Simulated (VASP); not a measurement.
Runs of VASP 6.6.1 on Ni. The structure is that of space group Im-3m (No. 229), or close to it. The cells are those of the table. This isn't the form of Ni at room conditions, which is fcc.

```tsv
cell	gap on the mesh (eV)	pressure (GPa)
a = 2.547 Å, angles 109.5°, 1 atom	none	-33.2
a = 2.444 Å, angles 109.5°, 1 atom	none	-21.4
a = 2.297 Å, angles 109.5°, 1 atom	none	(b)
a = 2.243 Å, angles 109.5°, 1 atom	none	(a)
a = 2.397 Å, angles 109.5°, 1 atom	none	-11.9
```

Alike in all rows: task single point; level LDA; potentials or basis VASP PAW LDA potentials, release 64 (Ni); no spin polarisation; k mesh 17 × 17 × 17; cutoff (eV) 520; smearing fermi-dirac 0.05 eV.

**Question.** Estimate the missing entries.

**Answer.** (a) 51.5; (b) 22.2.

Caveats: the run has no spin polarisation; the cell stands under tension (at least some runs); the cell stands under pressure (at least some runs).

A gap of «none» marks levels without a gap at the run's occupations.

Timing: 5 timed runs behind this (LDA single point) took 24 to 34 s of wall time each (median 32 s), on one MPI rank of Intel Xeon 8259CL. Launch command: `mpirun -np 1 vasp_std > vasp.out`. The hosts were shared with other jobs, which can slow a run.
